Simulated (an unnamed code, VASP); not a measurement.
## SnO: VASP beside the unnamed code

File INCAR:

```
SYSTEM = SnO
PREC = Accurate
ENCUT = 520
EDIFF = 1E-8
ISMEAR = -1
SIGMA = 0.15
LREAL = .False.
LASPH = .True.
NELM = 60
ALGO = Normal
ISIF = 2
LWAVE = .False.
LCHARG = .False.
GGA = PS
LEFG = .True.
NBANDS = 28
```

KPOINTS

```
Automatic mesh
0
Gamma
  12 12 10
  0 0 0
```

POSCAR

```
SnO
1.0
    3.8008432198      0.0000000000      0.0000000000
    0.0000000000      3.8008432198      0.0000000000
    0.0000000000      0.0000000000      4.7352434070
Sn O
2 2
Direct
    0.0000000000      0.5000000000      0.2439012622
    0.5000000000      0.0000000000      0.7560987378
    0.0000000000      0.0000000000      0.0000000000
    0.5000000000      0.5000000000      0.0000000000
```

Input for the unnamed code:

```yaml
crystal:
  lattice:
    - [3.8008432198, 0.0, 0.0]
    - [0.0, 3.8008432198, 0.0]
    - [0.0, 0.0, 4.735243407]
  atoms:
    - { symbol: Sn, position: [0.0, 0.5, 0.2439012622] }
    - { symbol: Sn, position: [0.5, 0.0, 0.7560987378] }
    - { symbol: O, position: [0.0, 0.0, 0.0] }
    - { symbol: O, position: [0.5, 0.5, 0.0] }
basis:
  ecutwfc: 420
kpoints:
  mp_grid: { grid: [12, 12, 10] }
hamiltonian:
  xc: pbesol
scf:
  occupations: { method: fermi_dirac, width: 0.15 }
output:
  forces: true
  stress: true
  eigenvalues: true
  efg: {}
checkpoint:
  read: start.run
  write: ck
  compress: false
  write_wavefunctions: false
  write_every: 100000
```

Alike in both runs: task electric field gradients; functional PBEsol; k mesh 12 × 12 × 10; occupations fermi-dirac, width 0.15 eV; no spin polarisation.

|  | VASP | unnamed code |
| --- | --- | --- |
| version | VASP 6.6.1 | unnamed code |
| potentials or method | VASP PAW PBE potentials, release 64 (Sn_d, O) | scalar-relativistic, plane waves, PAW |
| plane-wave cutoff (eV) | 520 | 420 |
| valence electrons in the cell | 40 | 40 |

The unnamed code gave:

| Property | Result |
| --- | --- |
| gap on the k mesh at the Fermi level (eV) | none |
| pressure (GPa) | 0.0 |
| rms of the force components (eV/Å) | 0.000 |
| size of Vzz on the site where it differs most (V/Å²) | 166.0 |

Question: Estimate VASP's values.

Answer: gap on the k mesh at the Fermi level (eV): none; pressure (GPa): 0.2; rms of the force components (eV/Å): 0.035; size of Vzz on the site where it differs most (V/Å²): 157.9.

VASP's potentials were made for PBE, not for PBEsol. Atom by atom the forces differ by 0.035 eV/Å (rms over components). A gap of «none» marks a metal or a gap that the smearing closes.

Run times:

- unnamed code: 9.7 s of wall time on 1 thread of an Intel Xeon Platinum 8488C (Sapphire Rapids), started by `dft run input.yaml --threads 1 --pin off --max-ram 3072MiB --backend cpu --events-out ev --progress --plain --runs-dir out`.

Each run was timed once on a host shared with other jobs, which can slow it. A run may also have computed things that aren't shown. The unnamed code was a development build. These times show the scale of the cost.
